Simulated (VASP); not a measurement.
Input of a VASP 6.6.1 run:

Contents of INCAR:

```
SYSTEM = Ti2S
ALGO = Normal
DIPOL = 0.5 0.5 0.500
EDIFF = 1E-6
EFIELD = -0.2
ENCUT = 400
GGA = PS
GGA_COMPAT = .False.
IDIPOL = 3
ISIF = 2
ISMEAR = -1
LASPH = .True.
LCHARG = .False.
LDIPOL = .True.
LREAL = .False.
LWAVE = .False.
NBANDS = 22
NELM = 120
NELMDL = -8
PREC = Accurate
SIGMA = 0.03
```

File KPOINTS:

```
k-points
0
Gamma
  15 15 1
  0 0 0
```

File POSCAR:

```
Ti2S
1.0
    3.3359381824      0.0000000000      0.0000000000
   -1.6679690912      2.8890072114      0.0000000000
    0.0000000000      0.0000000000     18.4829000000
S Ti
1 2
Direct
    0.0000000000      0.0000000000      0.5000000000
    0.3333333333      0.6666666667      0.5671672554
    0.6666666667      0.3333333333      0.4328327446
```

Potentials or basis: VASP PAW PBE potentials, release 64 (S, Ti_sv).

Command:

```sh
$ cat potpaw_PBE.64/S/POTCAR potpaw_PBE.64/Ti_sv/POTCAR > POTCAR
$ mpirun -np 1 vasp_std > vasp.out
```

Task: Predict the largest force.

Result: 0.057 eV/Å.

Task: What does it give for the band gap on the k mesh?

Result: Zero (bands 15 and 16 overlap by 0.37 eV).

Forces on the atoms (eV/Å):
```
S    0.000  0.000  0.017
Ti   0.000  0.000  0.041
Ti   0.000  0.000 -0.057
```

Caveat: the PAW data sets were made with another functional, which shifts forces and pressure a little.

Timing: the PBEsol single point behind this (3 atoms in its input) took 1.8 min of wall time on one MPI rank of Intel Xeon 8481C. The host was shared with other jobs.
